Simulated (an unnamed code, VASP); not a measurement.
## One calculation of ZnS, two programs

```
Zn S
1.0
     1.89140    1.09200   15.49908
    -1.89140    1.09200   15.49908
     0.00000   -2.18401   15.49908
Zn S
5 5
Direct
  0.00010 0.00010 0.00010
  0.73337 0.73337 0.73337
  0.46664 0.46664 0.46664
  0.86669 0.86669 0.86669
  0.60006 0.60006 0.60006
  0.05004 0.05004 0.05004
  0.78323 0.78323 0.78323
  0.51658 0.51658 0.51658
  0.91662 0.91662 0.91662
  0.65000 0.65000 0.65000
```

Alike in both runs: functional r2SCAN; k mesh 6 × 6 × 6; occupations fermi-dirac, width 0.02 eV; no spin polarisation.

The unnamed code relaxed the structure, and its values are those at the end. VASP's run is a single point on that final structure, the one shown.

```csv
,VASP,unnamed code
version,VASP 6.6.1,unnamed code
potentials or method,"VASP PAW PBE potentials, release 64 (Zn, S)",PAW plane waves
plane-wave cutoff (eV),610,500
valence electrons in the cell,90,90
```

|  | VASP | unnamed code | unnamed code less VASP |
| --- | --- | --- | --- |
| gap on the k mesh at the Fermi level (eV) | 2.87 | 2.85 | -0.015 |
| pressure (GPa) | 1.6 | 1.6 | +0.07 |
| rms of the force components (eV/Å) | 0.006 | 0.002 | -0.0036 |

VASP's potentials were made for PBE, not for r2SCAN. The unnamed code's warnings: stress scf threshold loose.

How long it took:

|  | unnamed code | VASP |
| --- | --- | --- |
| wall time | 85 s | not given |
| run on | 4 threads | 8 cores (one MPI rank each) |
| processor | Intel Xeon Platinum 8259CL (Skylake/Cascade Lake) | AMD EPYC 9R45 (Zen 5) |
| launch command | `dft run input.yaml --threads 4 --pin off --max-ram 10240MiB --backend cpu --events-out ev --progress --plain --runs-dir out` | `mpirun -np 8 vasp_std > vasp.out` |

Each run was timed once on a shared host, so it is rough. The unnamed code's time covers its whole relaxation, of 2 steps. The unnamed code was a development build.
